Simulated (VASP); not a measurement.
# ZrIn2Te2 in VASP: notebook

The runs below take ZrIn2Te2 through single point, with PBE.

Program: VASP 6.6.1. These are calculated values, not measurements. Logs are shortened: lines on timing, memory, paths and dates and some standing lists are left out, and cuts for length are marked.

## 1. The cell of the first run

Symmetry: Amm2, No. 38, orthorhombic system. The conventional cell has a = 5.625 Å, b = 6.114 Å, c = 9.065 Å, α = 90.00°, β = 90.00°, γ = 90.00°. Zr (site symmetry mm2) has 2 Te at 2.87 Å and 6 In at 3.09 to 3.79 Å within 3.8 Å. Within 3.9 Å of In (site symmetry m) lie 2 In at 2.77 to 2.86 Å and 6 Te at 3.07 to 3.83 Å and 3 Zr at 3.09 to 3.79 Å. Te (site symmetry mm2) has 3 Te at 3.02 to 3.41 Å and 6 In at 3.07 to 3.83 Å within 4.0 Å. Within 3.8 Å of Te (site symmetry mm2) lie 2 Zr at 2.87 Å and 3 Te at 3.02 to 3.41 Å and 6 In at 3.58 to 3.62 Å.

The cell was generated, and may not be a known phase.

## 2. Single point, PBE

Contents of INCAR:

```
PREC = Accurate
ENCUT = 500
EDIFF = 1E-6
ISMEAR = 0
SIGMA = 0.2
LREAL = False
LASPH = True
NELM = 120
ALGO = Normal
ISIF = 2
LWAVE = False
LCHARG = False
GGA = PE
NBANDS = 33
GGA_COMPAT = False
```

Contents of KPOINTS:

```
regular mesh
0
Gamma
  3 4 4
```

Contents of POSCAR:

```
ZrIn2Te2
1.0
    5.6251933282      0.0000000000      0.0000000000
    0.0000000000      3.0568863716      4.5325959698
    0.0000000000     -3.0568863716      4.5325959698
Zr In Te
1 2 2
Direct
    0.5000000000      0.1021180342      0.1021180342
    0.7457958808      0.4074812203      0.4074812203
    0.2542041192      0.4074812203      0.4074812203
    0.0000000000      0.7066420791      0.7066420791
    0.0000000000      0.0400608361      0.0400608361
```

Potentials or basis: VASP PAW PBE potentials, release 64 (Zr_sv, In_d, Te).

Started as:

```sh
$ cat potpaw_PBE.64/Zr_sv/POTCAR potpaw_PBE.64/In_d/POTCAR potpaw_PBE.64/Te/POTCAR > POTCAR
$ mpirun -np 1 vasp_std > vasp.out
```

OUTCAR:

```text
PREC = Accurate
   ENCUT = 500
   EDIFF = 1E-6
   ISMEAR = 0
   LREAL = False
   LASPH = True
   NELM = 120
   ISIF = 2
   GGA = PE

 ion  position               nearest neighbor table
   1  0.500  0.102  0.102-   5 2.87   5 2.87   2 3.09   3 3.09   3 3.79   2 3.79   3 3.79   2 3.79

   2  0.746  0.407  0.407-   3 2.77   3 2.86   4 3.07   1 3.09   5 3.58   5 3.58   5 3.62   1 3.79
                             1 3.79   4 3.83   4 3.83
   3  0.254  0.407  0.407-   2 2.77   2 2.86   4 3.07   1 3.09   5 3.58   5 3.58   5 3.62   1 3.79
                             1 3.79   4 3.83   4 3.83
   4  0.000  0.707  0.707-   5 3.02   3 3.07   2 3.07   5 3.41   5 3.41   3 3.83   2 3.83   3 3.83
                             2 3.83
   5  0.000  0.040  0.040-   1 2.87   1 2.87   4 3.02   4 3.41   4 3.41   3 3.58   2 3.58   3 3.58
                             2 3.58   2 3.62   3 3.62

  LATTYP: Found a base centered orthorhombic cell.
 ALAT       =     6.1137727432
 B/A-ratio  =     1.4827492484
 C/A-ratio  =     0.9200854471

  Lattice vectors:

 A1 = (   0.0000000000,   3.0568863716,  -4.5325959698)
 A2 = (   0.0000000000,   3.0568863716,   4.5325959698)
 A3 = (   5.6251933282,   0.0000000000,   0.0000000000)

Analysis of symmetry for initial positions (statically):
=====================================================================
 Subroutine PRICEL returns:
 Original cell was already a primitive cell.

 Routine SETGRP: Setting up the symmetry group for a
 base centered orthorhombic supercell.

 Subroutine GETGRP returns: Found  4 space group operations
 (whereof  4 operations were pure point group operations)
 out of a pool of  8 trial point group operations.

The static configuration has the point symmetry C_2v.

Analysis of symmetry for dynamics (positions and initial velocities):
=====================================================================
 Subroutine PRICEL returns:
 Original cell was already a primitive cell.

 Routine SETGRP: Setting up the symmetry group for a
 base centered orthorhombic supercell.

 Subroutine GETGRP returns: Found  4 space group operations
 (whereof  4 operations were pure point group operations)
 out of a pool of  8 trial point group operations.

The dynamic configuration has the point symmetry C_2v.

 Subroutine INISYM returns: Found  4 space group operations
 (whereof  4 operations are pure point group operations),
 and found     1 'primitive' translations

----------------------------------------------------------------------------------------

                                     Primitive cell

  volume of cell :     155.8812

  direct lattice vectors                    reciprocal lattice vectors
     5.625193328  0.000000000  0.000000000     0.177771668  0.000000000  0.000000000
     0.000000000  3.056886372  4.532595970     0.000000000  0.163565125  0.110312060
     0.000000000 -3.056886372  4.532595970     0.000000000 -0.163565125  0.110312060

  length of vectors
     5.625193328  5.467081535  5.467081535     0.177771668  0.197287355  0.197287355

  position of ions in fractional coordinates (direct lattice)
     0.500000000  0.102118034  0.102118034
     0.745795881  0.407481220  0.407481220
     0.254204119  0.407481220  0.407481220
     0.000000000  0.706642079  0.706642079
     0.000000000  0.040060836  0.040060836

  ion indices of the primitive-cell ions
   primitive index   ion index
                 1           1
                 2           2
                 3           3
                 4           4
                 5           5

----------------------------------------------------------------------------------------

 KPOINTS: regular mesh

Automatic generation of k-mesh.
 Grid dimensions read from file:
 generate k-points for:    3    4    4

 Generating k-lattice:

  Cartesian coordinates                     Fractional coordinates (reciprocal lattice)
     0.059257223  0.000000000  0.000000000     0.333333333  0.000000000  0.000000000
     0.000000000  0.040891281  0.027578015     0.000000000  0.250000000 -0.000000000
     0.000000000 -0.040891281  0.027578015     0.000000000 -0.000000000  0.250000000

  Length of vectors
     0.059257223  0.049321839  0.049321839

  Shift w.r.t. Gamma in fractional coordinates (k-lattice)
     0.000000000  0.000000000  0.000000000

 Subroutine IBZKPT returns following result:
 ===========================================

 Found     14 irreducible k-points:

 Following reciprocal coordinates:
            Coordinates               Weight
  0.000000  0.000000  0.000000      1.000000
  0.333333  0.000000  0.000000      2.000000
  0.000000  0.250000 -0.000000      4.000000
  0.333333  0.250000 -0.000000      8.000000
  0.000000  0.500000 -0.000000      2.000000
  0.333333  0.500000 -0.000000      4.000000
  0.000000  0.250000  0.250000      2.000000
  0.333333  0.250000  0.250000      4.000000
  0.000000  0.500000  0.250000      4.000000
  0.333333  0.500000  0.250000      8.000000
  0.000000 -0.250000  0.250000      2.000000
  0.333333 -0.250000  0.250000      4.000000
  0.000000  0.500000  0.500000      1.000000
  0.333333  0.500000  0.500000      2.000000
   k-points           NKPTS =     14   k-points in BZ     NKDIM =     14   number of bands    NBANDS=     33
   number of dos      NEDOS =    301   number of ions     NIONS =      5
   total plane-waves  NPLWV =  67200
   dimension x,y,z NGX =    42 NGY =   40 NGZ =   40
   dimension x,y,z NGXF=    84 NGYF=   80 NGZF=   80
   ions per type =               1   2   2
   NGX,Y,Z   is equivalent  to a cutoff of  12.41, 12.16, 12.16 a.u.
   NGXF,Y,Z  is equivalent  to a cutoff of  24.83, 24.33, 24.33 a.u.
 SYSTEM =  unknown system
   PREC   = accura    normal or accurate (medium, high low for compatibility)
   ISTART =      0    job   : 0-new  1-cont  2-samecut
   ICHARG =      2    charge: 1-file 2-atom 10-const
   ISPIN  =      1    spin polarized calculation?
   LNONCOLLINEAR =      F non collinear calculations
   LSORBIT =      F    spin-orbit coupling
   LASPH  =      T    aspherical Exc in radial PAW
   ENCUT  =  500.0 eV  36.75 Ry    6.06 a.u.  10.26  9.97  9.97*2*pi/ulx,y,z
   NELM   =    120;   NELMIN=  2; NELMDL= -5     # of ELM steps
   EDIFF  = 0.1E-05   stopping-criterion for ELM
   LREAL  =      F    real-space projection
   EDIFFG = 0.1E-04   stopping-criterion for IOM
   NSW    =      0    number of steps for IOM
   IBRION =     -1    ionic relax: 0-MD 1-quasi-New 2-CG
   NFREE  =      0    steps in history (QN), initial steepest desc. (CG)
   ISIF   =      2    stress and relaxation
   ISYM   =      2    0-nonsym 1-usesym 2-fastsym
   POTIM  = 0.5000    time-step for ionic-motion
   TEBEG  =    0.0;   TEEND  =   0.0 temperature during run
   PSTRESS=    0.0 pullay stress
   NELECT =      50.0000    total number of electrons
   NUPDOWN=      -1.0000    fix difference up-down
   EMIN   =  10.00;   EMAX   =-10.00  energy-range for DOS
   EFERMI =   0.00;   METHOD = LEGACY
   ISMEAR =     0;   SIGMA  =   0.20  broadening in eV -4-tet -1-fermi 0-gaus
   EFERMI_NEDOS =   21; number of points for ismear=-14 and -15
   IALGO  =     38    algorithm
   IMIX   =      4    mixing-type and parameters
     AMIX     =   0.40;   BMIX     =  1.00
     AMIX_MAG =   1.60;   BMIX_MAG =  1.00
  volume/ion in A,a.u.               =      31.18       210.39
  Fermi-wavevector in a.u.,A,eV,Ry     =   1.120642  2.117706 17.086722  1.255839
  Thomas-Fermi vector in A             =   2.257290
   LORBIT       =      0    0 simple, 1 ext, 2 COOP (PROOUT), +10 PAW based schemes
   GGA     = PE    functional components
   LHFCALC =     F    Hartree Fock is set to
   AEXX    =    0.0000 exact exchange contribution
   IVDW    =     0    specifies the selected vdW correction
   LEPSILON=     F    determine dielectric tensor
   LRPA    =     F    only Hartree local field effects (RPA)
 non-spin polarized calculation
 Gauss-broadening in eV      SIGMA  =   0.20
  energy-cutoff  :      500.00
  volume of cell :      155.88
 maximum number of plane-waves:      3984
 NGX is ok and might be reduce to    42

 number of electron      50.0000000 magnetization

 Free energy of the ion-electron system (eV)
  ---------------------------------------------------
  ext. energy  EPLUGINS =         0.00000000
  ---------------------------------------------------
  free energy    TOTEN  =       -18.56976254 eV

  energy without entropy =      -18.48342687  energy(sigma->0) =      -18.52659471

 E-fermi :   6.3452     XC(G=0):  -9.4139

 val. band max:        6.3356304210   @ k =   0.0000   0.0000   0.0000
 cond. band min:       6.3681678513   @ k =   0.3333   0.2500  -0.0000
 fundamental gap:      0.0325374304
 Fermi energy:         6.3452212797

 k-point     1 :       0.0000    0.0000    0.0000
  band No.  band energies     occupation
      1     -43.6489      2.00000
      2     -21.7066      2.00000
      3     -21.6505      2.00000
      4     -21.6172      2.00000
      5      -8.7969      2.00000
      6      -8.4276      2.00000
[... 25 lines left out ...]
     32       9.6681      0.00000
     33       9.7102      0.00000

 k-point     2 :       0.3333    0.0000    0.0000
  band No.  band energies     occupation
      1     -43.6490      2.00000
      2     -21.7063      2.00000
      3     -21.6505      2.00000
      4     -21.6190      2.00000
      5      -8.5335      2.00000
      6      -8.3108      2.00000
[... 25 lines left out ...]
     32       9.3133      0.00000
     33      10.2327      0.00000
[... 394 lines left out ...]
     32       8.4407      0.00000
     33       9.8365      0.00000

 k-point    14 :       0.3333    0.5000    0.5000
  band No.  band energies     occupation
      1     -43.6490      2.00000
      2     -21.7068      2.00000
      3     -21.6517      2.00000
      4     -21.6188      2.00000
      5      -8.5315      2.00000
      6      -8.3226      2.00000
[... 25 lines left out ...]
     32       9.8239      0.00000
     33       9.8396      0.00000

------------------------ aborting loop because EDIFF is reached ----------------------------------------

  FORCE on cell =-STRESS in cart. coord.  units (eV):
  Direction    XX          YY          ZZ          XY          YZ          ZX
  --------------------------------------------------------------------------------------
  -------------------------------------------------------------------------------------
  Total        0.0009932     -0.2570413     -0.0685729      0.0000000      0.0000000      0.0000000
  in kB        0.0102079     -2.6419208     -0.7048053      0.0000000      0.0000000      0.0000000
  external PRESSURE =      -1.1121728 kB  Pullay stress =       0.0000000 kB

 VOLUME and BASIS-vectors are now :
 -----------------------------------------------------------------------------
  energy-cutoff  :      500.00
  volume of cell :      155.88
      direct lattice vectors                 reciprocal lattice vectors
     5.625193328  0.000000000  0.000000000     0.177771668  0.000000000  0.000000000
     0.000000000  3.056886372  4.532595970     0.000000000  0.163565125  0.110312060
     0.000000000 -3.056886372  4.532595970     0.000000000 -0.163565125  0.110312060

 POSITION                                       TOTAL-FORCE (eV/Angst)
 -----------------------------------------------------------------------------------
      2.81260      0.00000      0.92572         0.000000      0.000000      0.002390
      4.19525      0.00000      3.69390         0.020019      0.000000     -0.013837
      1.42995      0.00000      3.69390        -0.020019      0.000000     -0.013837
      0.00000      0.00000      6.40585         0.000000      0.000000     -0.014970
      0.00000      0.00000      0.36316         0.000000      0.000000      0.040254
 -----------------------------------------------------------------------------------
    total drift:                                0.000000     -0.000000     -0.000460

  FREE ENERGIE OF THE ION-ELECTRON SYSTEM (eV)
  ---------------------------------------------------
  free  energy   TOTEN  =       -18.5697625380 eV

  energy  without entropy=      -18.4834268732  energy(sigma->0) =      -18.52659471
```

Run time: 83 s. Hardware: 1 thread of Intel Xeon (Emerald Rapids), shared host; peak memory 0.28 GiB.

Results:

- Free energy: -18.5698 eV
- Pressure: -0.1 GPa
- Largest force: 0.040 eV/Å
- Band gap on the k mesh: zero (bands 25 and 26 overlap by 0.44 eV)

Forces in eV/Å, atoms in the order of the input:
```
Zr   0.000  0.000  0.002
In   0.020  0.000 -0.014
In  -0.020  0.000 -0.014
Te   0.000  0.000 -0.015
Te   0.000  0.000  0.040
```

Caveat: the k points lie up to 0.37 Å⁻¹ apart; spin-orbit coupling is left out, which moves the levels of the heavy elements.

## 3. Single point, PBE

This run uses another cell than the first one, of 30.34 Å³/atom.

Contents of INCAR:

```
SYSTEM = ZrIn2Te2
ALGO = Normal
EDIFF = 1E-6
ENCUT = 500
GGA = PE
GGA_COMPAT = .False.
ISIF = 2
ISMEAR = 0
LASPH = .True.
LCHARG = .False.
LREAL = .False.
LWAVE = .False.
NBANDS = 33
NELM = 120
PREC = Accurate
SIGMA = 0.2
```

Contents of KPOINTS:

```
k-points
0
Gamma
  3 5 3
  0 0 0
```

Contents of POSCAR:

```
ZrIn2Te2
1.0
    7.4297012198      0.0000000000      0.7692407280
    0.0000000000      3.7988518710      0.0000000000
   -2.7802728997      0.0000000000      5.0871341025
Zr In Te
1 2 2
Direct
    0.1128531750      0.5000000000      0.7865457351
    0.3464778191      0.5000000000      0.3397033348
    0.8795346619      0.5000000000      1.1070348417
    0.4075289611      0.0000000000      0.7808725607
    0.8181048928      0.0000000000      0.4868541777
```

Potentials or basis: VASP PAW PBE potentials, release 64 (Zr_sv, In_d, Te).

Started as:

```sh
$ cat potpaw_PBE.64/Zr_sv/POTCAR potpaw_PBE.64/In_d/POTCAR potpaw_PBE.64/Te/POTCAR > POTCAR
$ mpirun -np 1 vasp_std > vasp.out
```

It took 2.7 min on 1 thread of Intel Xeon 8481C, shared host; peak memory 0.27 GiB.

It converged, with:

| Item | Value |
| --- | --- |
| Free energy | -21.5173 eV |
| Pressure | 0.0 GPa |
| Largest force | 0.011 eV/Å |
| Band gap on the k mesh | zero (bands 25 and 26 overlap by 0.12 eV) |

Forces in eV/Å, atoms in the order of the input:
```
Zr  -0.004  0.000  0.001
In   0.001  0.000 -0.004
In   0.001  0.000 -0.006
Te   0.007  0.000  0.008
Te  -0.006  0.000  0.000
```

Stress tensor (GPa, compression positive):
```
 0.12  0.00  0.05
 0.00 -0.02  0.00
 0.05  0.00  0.00
```

Levels at points of the mesh, in eV from the Fermi level:
| k point | band 21 | band 22 | band 23 | band 24 | band 25 | band 26 | band 27 | band 28 | band 29 | band 30 |
| --- | --- | --- | --- | --- | --- | --- | --- | --- | --- | --- |
| (0.00, 0.00, 0.00) | -3.38 | -1.66 | -1.35 | -1.16 | -0.28 | 0.63 | 1.46 | 2.15 | 2.90 | 3.13 |

Caveat: the k points lie up to 0.39 Å⁻¹ apart; spin-orbit coupling is left out, which moves the levels of the heavy elements.

The gap in the log of VASP goes by the Fermi energy; the results here count the filled bands.